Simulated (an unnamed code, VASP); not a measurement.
One calculation of La, two programs

```xyz
1
Lattice="-2.0377 2.0377 2.0377 2.0377 -2.0377 2.0377 2.0377 2.0377 -2.0377" Properties=species:S:1:pos:R:3 pbc="T T T"
La    0.0000    0.0000    0.0000
```

Alike in both runs: task single point; functional r2SCAN; k mesh 12 × 12 × 12; occupations fermi-dirac, width 0.1 eV; no spin polarisation.

```csv
,VASP,unnamed code
version,VASP 6.6.1,unnamed code
potentials or method,"VASP PAW PBE potentials, release 64 (La)","plane waves (500 eV) with PAW, scalar-relativistic"
plane-wave cutoff (eV),520,500
valence electrons in the cell,11,11
```

|  | VASP | unnamed code | unnamed code less VASP |
| --- | --- | --- | --- |
| pressure (GPa) | 3.8 | 3.8 | -0.07 |

VASP's potentials were made for PBE, not for r2SCAN.

Spin-orbit coupling is off throughout.

How long it took:

- unnamed code: 8.7 s of wall time on 1 thread of an Intel Xeon Platinum 8259CL (Skylake/Cascade Lake), started by `dft run input.yaml --threads 1 --pin off --max-ram 3584MiB --backend cpu --events-out ev --progress --plain --runs-dir out`.

Each time is that of a single run on a host shared with other jobs, which can slow it. A run may also have computed things that aren't shown. The unnamed code was a development build. These times show the scale of the cost.
